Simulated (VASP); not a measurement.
# MgSe in VASP: further runs

The runs below take MgSe through single point, with PBE, r2SCAN.

Everything below comes from runs of VASP 6.6.1. Logs are shortened: lines on timing, memory, paths and dates and some standing lists are left out, and cuts for length are marked.

**1. The cell of the first run**

The structure is trigonal, space group R3m (No. 160). Conventional cell: a = 4.289 Å, b = 4.289 Å, c = 10.145 Å, α = 90.00°, β = 90.00°, γ = 120.00°. Within 3.4 Å of Mg (site symmetry 3m) lie 4 Se at 2.58 to 2.60 Å. Se (site symmetry 3m) has 4 Mg at 2.58 to 2.60 Å within 3.4 Å.

**2. Single point, PBE (epitaxial 111 strain +2.0%)**

INCAR

```
SYSTEM = MgSe
PREC     = Accurate       ! precision mode
ENCUT    = 600            ! plane-wave cutoff, eV
EDIFF    = 1E-6           ! SCF threshold, eV
ISMEAR   = 0              ! smearing method
SIGMA    = 0.01           ! smearing width, eV
LREAL    = .FALSE.        ! projectors in reciprocal space
LASPH    = .TRUE.         ! aspherical terms in the spheres
NELM     = 120            ! most SCF steps
ALGO     = Normal         ! electronic algorithm
ISIF     = 2              ! what is computed and relaxed
LWAVE    = .FALSE.        ! write WAVECAR
LCHARG   = .TRUE.         ! write CHGCAR
GGA      = PE             ! functional
LELF     = .TRUE.         ! ELF
LVHAR    = .TRUE.       
NBANDS   = 11             ! bands
GGA_COMPAT= .FALSE.
```

KPOINTS

```
Automatic mesh
0
G
  4 4 4
  0 0 0
```

POSCAR

```
MgSe
1.0
   -0.0695145347      2.9634977813      2.9634977813
    2.9634977813     -0.0695145347      2.9634977813
    2.9634977813      2.9634977813     -0.0695145347
Mg Se
1 1
Direct
   -0.0021533858     -0.0021533858     -0.0021533858
    0.2521533858      0.2521533858      0.2521533858
```

Potentials or basis: VASP PAW PBE potentials, release 64 (Mg, Se).

Run with:

```bash
cat potpaw_PBE.64/Mg/POTCAR potpaw_PBE.64/Se/POTCAR > POTCAR
mpirun -np 1 vasp_std > vasp.out
```

OUTCAR:

```text
SYSTEM = MgSe
   PREC = Accurate
   ENCUT = 600
   EDIFF = 1E-6
   ISMEAR = 0
   LREAL = .FALSE.
   LASPH = .TRUE.
   NELM = 120
   ISIF = 2
   GGA = PE

 ion  position               nearest neighbor table
   1  0.998  0.998  0.998-   2 2.58   2 2.60   2 2.60   2 2.60
   2  0.252  0.252  0.252-   1 2.58   1 2.60   1 2.60   1 2.60

  LATTYP: Found a trigonal (rhomboedric) cell.
 ALAT       =     4.1915952178
 COS(alpha) =     0.4764120111

  Lattice vectors:

 A1 = (  -0.0695145347,   2.9634977813,   2.9634977813)
 A2 = (   2.9634977813,  -0.0695145347,   2.9634977813)
 A3 = (   2.9634977813,   2.9634977813,  -0.0695145347)

Analysis of symmetry for initial positions (statically):
=====================================================================
 Subroutine PRICEL returns:
 Original cell was already a primitive cell.

 Routine SETGRP: Setting up the symmetry group for a
 trigonal (rhombohedral) supercell.

 Subroutine GETGRP returns: Found  6 space group operations
 (whereof  6 operations were pure point group operations)
 out of a pool of 12 trial point group operations.

The static configuration has the point symmetry C_3v.

Analysis of symmetry for dynamics (positions and initial velocities):
=====================================================================
 Subroutine PRICEL returns:
 Original cell was already a primitive cell.

 Routine SETGRP: Setting up the symmetry group for a
 trigonal (rhombohedral) supercell.

 Subroutine GETGRP returns: Found  6 space group operations
 (whereof  6 operations were pure point group operations)
 out of a pool of 12 trial point group operations.

The dynamic configuration has the point symmetry C_3v.

 Subroutine INISYM returns: Found  6 space group operations
 (whereof  6 operations are pure point group operations),
 and found     1 'primitive' translations

----------------------------------------------------------------------------------------

                                     Primitive cell

  volume of cell :      53.8839

  direct lattice vectors                    reciprocal lattice vectors
    -0.069514535  2.963497781  2.963497781    -0.162896198  0.166809024  0.166809024
     2.963497781 -0.069514535  2.963497781     0.166809024 -0.162896198  0.166809024
     2.963497781  2.963497781 -0.069514535     0.166809024  0.166809024 -0.162896198

  length of vectors
     4.191595218  4.191595218  4.191595218     0.286680436  0.286680436  0.286680436

  position of ions in fractional coordinates (direct lattice)
     0.997846614  0.997846614  0.997846614
     0.252153386  0.252153386  0.252153386

  ion indices of the primitive-cell ions
   primitive index   ion index
                 1           1
                 2           2

----------------------------------------------------------------------------------------

 KPOINTS: Automatic mesh

Automatic generation of k-mesh.
 Grid dimensions read from file:
 generate k-points for:    4    4    4

 Generating k-lattice:

  Cartesian coordinates                     Fractional coordinates (reciprocal lattice)
    -0.040724050  0.041702256  0.041702256     0.250000000  0.000000000 -0.000000000
     0.041702256 -0.040724050  0.041702256     0.000000000  0.250000000 -0.000000000
     0.041702256  0.041702256 -0.040724050     0.000000000  0.000000000  0.250000000

  Length of vectors
     0.071670109  0.071670109  0.071670109

  Shift w.r.t. Gamma in fractional coordinates (k-lattice)
     0.000000000  0.000000000  0.000000000

 Subroutine IBZKPT returns following result:
 ===========================================

 Found     13 irreducible k-points:

 Following reciprocal coordinates:
            Coordinates               Weight
  0.000000  0.000000  0.000000      1.000000
  0.250000  0.000000 -0.000000      6.000000
  0.500000  0.000000 -0.000000      3.000000
  0.250000  0.250000 -0.000000      6.000000
  0.500000  0.250000 -0.000000     12.000000
 -0.250000  0.250000  0.000000      6.000000
  0.500000  0.500000 -0.000000      3.000000
  0.250000  0.250000  0.250000      2.000000
  0.500000  0.250000  0.250000      6.000000
 -0.250000  0.250000  0.250000      6.000000
  0.500000  0.500000  0.250000      6.000000
 -0.250000  0.500000  0.250000      6.000000
  0.500000  0.500000  0.500000      1.000000
   k-points           NKPTS =     13   k-points in BZ     NKDIM =     13   number of bands    NBANDS=     11
   number of dos      NEDOS =    301   number of ions     NIONS =      2
   total plane-waves  NPLWV =  46656
   dimension x,y,z NGX =    36 NGY =   36 NGZ =   36
   dimension x,y,z NGXF=    72 NGYF=   72 NGZF=   72
   ions per type =               1   1
   NGX,Y,Z   is equivalent  to a cutoff of  14.28, 14.28, 14.28 a.u.
   NGXF,Y,Z  is equivalent  to a cutoff of  28.56, 28.56, 28.56 a.u.
 SYSTEM =  MgSe
   PREC   = accura    normal or accurate (medium, high low for compatibility)
   ISTART =      0    job   : 0-new  1-cont  2-samecut
   ICHARG =      2    charge: 1-file 2-atom 10-const
   ISPIN  =      1    spin polarized calculation?
   LNONCOLLINEAR =      F non collinear calculations
   LSORBIT =      F    spin-orbit coupling
   LASPH  =      T    aspherical Exc in radial PAW
   ENCUT  =  600.0 eV  44.10 Ry    6.64 a.u.   8.37  8.37  8.37*2*pi/ulx,y,z
   NELM   =    120;   NELMIN=  2; NELMDL= -5     # of ELM steps
   EDIFF  = 0.1E-05   stopping-criterion for ELM
   LREAL  =      F    real-space projection
   EDIFFG = 0.1E-04   stopping-criterion for IOM
   NSW    =      0    number of steps for IOM
   IBRION =     -1    ionic relax: 0-MD 1-quasi-New 2-CG
   NFREE  =      0    steps in history (QN), initial steepest desc. (CG)
   ISIF   =      2    stress and relaxation
   ISYM   =      2    0-nonsym 1-usesym 2-fastsym
   POTIM  = 0.5000    time-step for ionic-motion
   TEBEG  =    0.0;   TEEND  =   0.0 temperature during run
   PSTRESS=    0.0 pullay stress
   NELECT =       8.0000    total number of electrons
   NUPDOWN=      -1.0000    fix difference up-down
   EMIN   =  10.00;   EMAX   =-10.00  energy-range for DOS
   EFERMI =   0.00;   METHOD = LEGACY
   ISMEAR =     0;   SIGMA  =   0.01  broadening in eV -4-tet -1-fermi 0-gaus
   EFERMI_NEDOS =   21; number of points for ismear=-14 and -15
   IALGO  =     38    algorithm
   IMIX   =      4    mixing-type and parameters
     AMIX     =   0.40;   BMIX     =  1.00
     AMIX_MAG =   1.60;   BMIX_MAG =  1.00
  volume/ion in A,a.u.               =      26.94       181.81
  Fermi-wavevector in a.u.,A,eV,Ry     =   0.866866  1.638138 10.224178  0.751456
  Thomas-Fermi vector in A             =   1.985317
   LORBIT       =      0    0 simple, 1 ext, 2 COOP (PROOUT), +10 PAW based schemes
   GGA     = PE    functional components
   LHFCALC =     F    Hartree Fock is set to
   AEXX    =    0.0000 exact exchange contribution
   IVDW    =     0    specifies the selected vdW correction
   LEPSILON=     F    determine dielectric tensor
   LRPA    =     F    only Hartree local field effects (RPA)
 non-spin polarized calculation
 Gauss-broadening in eV      SIGMA  =   0.01
  energy-cutoff  :      600.00
  volume of cell :       53.88
 maximum number of plane-waves:      1814
 NGX is ok and might be reduce to    36
   NGX = 17   NGY = 17   NGZ = 17

 number of electron       8.0000000 magnetization

 Free energy of the ion-electron system (eV)
  ---------------------------------------------------
  ext. energy  EPLUGINS =         0.00000000
  ---------------------------------------------------
  free energy    TOTEN  =        -7.49275568 eV

  energy without entropy =       -7.49275568  energy(sigma->0) =       -7.49275568

 E-fermi :   0.7756     XC(G=0):  -8.0843

 val. band max:        0.6732195050   @ k =   0.0000   0.0000   0.0000
 cond. band min:       3.0584966053   @ k =   0.0000   0.0000   0.0000
 fundamental gap:      2.3852771003
 Fermi energy:         0.7756326272

 k-point     1 :       0.0000    0.0000    0.0000
  band No.  band energies     occupation
      1     -10.9766      2.00000
      2       0.4850      2.00000
      3       0.4850      2.00000
      4       0.6732      2.00000
      5       3.0585      0.00000
      6       7.4513      0.00000
      7       7.4513      0.00000
      8       7.8821      0.00000
      9      10.7678      0.00000
     10      10.7678      0.00000
     11      12.0352      0.00000

 k-point     2 :       0.2500    0.0000   -0.0000
  band No.  band energies     occupation
      1     -10.7366      2.00000
      2      -1.4115      2.00000
      3       0.3204      2.00000
      4       0.4545      2.00000
      5       4.6203      0.00000
      6       7.5329      0.00000
      7       7.7674      0.00000
      8       8.0401      0.00000
      9      10.0710      0.00000
     10      10.3954      0.00000
     11      11.3727      0.00000

 k-point     3 :       0.5000    0.0000   -0.0000
  band No.  band energies     occupation
      1     -10.4639      2.00000
      2      -2.5984      2.00000
      3       0.1760      2.00000
      4       0.2810      2.00000
      5       4.7246      0.00000
      6       7.3923      0.00000
      7       7.5936      0.00000
      8       8.6165      0.00000
      9      11.9153      0.00000
     10      12.9098      0.00000
     11      13.1557      0.00000

 k-point     4 :       0.2500    0.2500   -0.0000
  band No.  band energies     occupation
      1     -10.6487      2.00000
      2      -1.3055      2.00000
      3      -0.1349      2.00000
      4       0.0327      2.00000
      5       5.0582      0.00000
      6       6.1260      0.00000
      7       8.2129      0.00000
      8       9.0447      0.00000
      9       9.2367      0.00000
     10      11.7529      0.00000
     11      14.5394      0.00000

 k-point     5 :       0.5000    0.2500   -0.0000
  band No.  band energies     occupation
      1     -10.3746      2.00000
      2      -2.1763      2.00000
      3      -0.8321      2.00000
      4      -0.1195      2.00000
      5       5.2257      0.00000
      6       6.7187      0.00000
      7       8.1402      0.00000
      8       9.1351      0.00000
      9      11.1063      0.00000
     10      13.1165      0.00000
     11      13.9994      0.00000
[... 57 lines left out ...]
 k-point    10 :      -0.2500    0.2500    0.2500
  band No.  band energies     occupation
      1     -10.3752      2.00000
      2      -2.1281      2.00000
      3      -0.7842      2.00000
      4      -0.2649      2.00000
      5       5.0962      0.00000
      6       7.0207      0.00000
      7       8.3900      0.00000
      8       9.0842      0.00000
      9      10.9819      0.00000
     10      12.8104      0.00000
     11      13.7372      0.00000

 k-point    11 :       0.5000    0.5000    0.2500
  band No.  band energies     occupation
      1     -10.3444      2.00000
      2      -2.1212      2.00000
      3      -0.8059      2.00000
      4      -0.3044      2.00000
      5       5.0094      0.00000
      6       6.8288      0.00000
      7       8.1243      0.00000
      8       8.8562      0.00000
      9      11.2468      0.00000
     10      13.3385      0.00000
     11      14.1430      0.00000

 k-point    12 :      -0.2500    0.5000    0.2500
  band No.  band energies     occupation
      1     -10.2719      2.00000
      2      -1.8844      2.00000
      3      -1.2665      2.00000
      4      -0.8006      2.00000
      5       5.7096      0.00000
      6       7.4761      0.00000
      7       7.9716      0.00000
      8       8.2755      0.00000
      9      11.8161      0.00000
     10      13.2543      0.00000
     11      13.7360      0.00000

 k-point    13 :       0.5000    0.5000    0.5000
  band No.  band energies     occupation
      1     -10.4054      2.00000
      2      -2.5155      2.00000
      3       0.0818      2.00000
      4       0.0818      2.00000
      5       4.5300      0.00000
      6       7.2514      0.00000
      7       7.2514      0.00000
      8       8.5985      0.00000
      9      12.0041      0.00000
     10      13.3975      0.00000
     11      13.3975      0.00000

------------------------ aborting loop because EDIFF is reached ----------------------------------------

  FORCE on cell =-STRESS in cart. coord.  units (eV):
  Direction    XX          YY          ZZ          XY          YZ          ZX
  --------------------------------------------------------------------------------------
  -------------------------------------------------------------------------------------
  Total        0.0043158      0.0043158      0.0043158      0.1880311      0.1880311      0.1880311
  in kB        0.1283255      0.1283255      0.1283255      5.5908897      5.5908897      5.5908897
  external PRESSURE =       0.1283255 kB  Pullay stress =       0.0000000 kB

 VOLUME and BASIS-vectors are now :
 -----------------------------------------------------------------------------
  energy-cutoff  :      600.00
  volume of cell :       53.88
      direct lattice vectors                 reciprocal lattice vectors
    -0.069514535  2.963497781  2.963497781    -0.162896198  0.166809024  0.166809024
     2.963497781 -0.069514535  2.963497781     0.166809024 -0.162896198  0.166809024
     2.963497781  2.963497781 -0.069514535     0.166809024  0.166809024 -0.162896198

 POSITION                                       TOTAL-FORCE (eV/Angst)
 -----------------------------------------------------------------------------------
      5.84487      5.84487      5.84487        -0.003480     -0.003480     -0.003480
      1.47698      1.47698      1.47698         0.003480      0.003480      0.003480
 -----------------------------------------------------------------------------------
    total drift:                               -0.000074     -0.000074     -0.000074

  FREE ENERGIE OF THE ION-ELECTRON SYSTEM (eV)
  ---------------------------------------------------
  free  energy   TOTEN  =        -7.4927556793 eV

  energy  without entropy=       -7.4927556793  energy(sigma->0) =       -7.49275568
```

Run time: 6.6 s. Hardware: 1 thread of Intel Xeon 6975P-C (Granite Rapids), shared host; peak memory 0.2 GiB.

Results:

- Free energy: -7.4928 eV
- Pressure: 0.0 GPa
- Largest force: 0.006 eV/Å
- Band gap on the k mesh: 2.39 eV, direct

Forces on the atoms (eV/Å):
```
Mg  -0.003 -0.003 -0.003
Se   0.003  0.003  0.003
```

Levels at points of the mesh, in eV from the valence-band top:
```csv
k point,band 1,band 2,band 3,band 4,band 5,band 6,band 7,band 8,band 9
"(0.00, 0.00, 0.00)",-11.65,-0.19,-0.19,0.00,2.39,6.78,6.78,7.21,10.09
"(0.50, 0.00, 0.00)",-11.14,-3.27,-0.50,-0.39,4.05,6.72,6.92,7.94,11.24
"(0.50, 0.50, 0.00)",-10.95,-2.99,-1.30,-1.10,3.31,4.73,10.26,10.91,11.07
"(0.50, 0.50, 0.50)",-11.08,-3.19,-0.59,-0.59,3.86,6.58,6.58,7.93,11.33
```

Caveat: the k points lie up to 0.45 Å⁻¹ apart; the cell differs from its parent crystal (epitaxial 111 strain +2.0%).

**3. Single point, r2SCAN**

This run uses another cell than the first one, of 26.29 Å³/atom, 0.976 times its volume.

POSCAR

```
MgSe
1.0
    0.0000000000      2.9735414862      2.9735414862
    2.9735414862      0.0000000000      2.9735414862
    2.9735414862      2.9735414862      0.0000000000
Mg Se
1 1
Direct
    0.0000000000      0.0000000000      0.0000000000
    0.2500000000      0.2500000000      0.2500000000
```

INCAR.step1

```
SYSTEM = MgSe
  PREC = Accurate
  ENCUT = 660
  ISMEAR = 0
  SIGMA = 0.01
  LREAL = .FALSE.
  LASPH = .TRUE.
  NELM = 120
  NBANDS = 11
  GGA = PE
  ALGO = Normal
  EDIFF = 1E-5
  LWAVE = .TRUE.
  LCHARG = .FALSE.
  GGA_COMPAT = .FALSE.
```

INCAR.step2

```
SYSTEM = MgSe
  PREC = Accurate
  ENCUT = 660
  EDIFF = 1E-6
  ISMEAR = 0
  SIGMA = 0.01
  LREAL = .FALSE.
  LASPH = .TRUE.
  NELM = 120
  ALGO = Normal
  ISIF = 2
  LWAVE = .FALSE.
  LCHARG = .TRUE.
  METAGGA = R2SCAN
  LMIXTAU = .TRUE.
  LELF = .TRUE.
  LVHAR = .TRUE.
  NBANDS = 11
  ISTART = 1
  GGA_COMPAT = .FALSE.
```

KPOINTS

```
regular mesh
0
G
  8 8 8
  0 0 0
```

Potentials or basis: VASP PAW PBE potentials, release 64 (Mg, Se).

Run with:

```bash
cat potpaw_PBE.64/Mg/POTCAR potpaw_PBE.64/Se/POTCAR > POTCAR
cp INCAR.step1 INCAR
mpirun -np 1 vasp_std > vasp.out
cp INCAR.step2 INCAR
mpirun -np 1 vasp_std > vasp.out
```

Wall time 45 s (1 thread of Intel Xeon 6975P-C (Granite Rapids), shared host); peak memory 0.22 GiB.

The run converged. Its results:

```
Free energy            : -21.3997 eV
Pressure               : -0.2 GPa
Band gap on the k mesh : 3.32 eV, direct
```

Levels at points of the mesh, in eV from the valence-band top:
```tsv
k point	band 1	band 2	band 3	band 4	band 5	band 6	band 7	band 8	band 9
(0.00, 0.00, 0.00)	-12.00	0.00	0.00	0.00	3.32	7.77	7.77	7.77	10.93
(0.50, 0.00, 0.00)	-11.42	-3.21	-0.37	-0.37	4.90	7.52	7.52	8.80	12.49
(0.50, 0.50, 0.00)	-11.23	-2.92	-1.12	-1.12	3.88	5.51	11.64	12.21	12.21
```

Caveat: the PAW data sets were made with another functional, which shifts forces and pressure a little. r2SCAN opens gaps a little over a GGA but as a rule still falls short of measured ones.
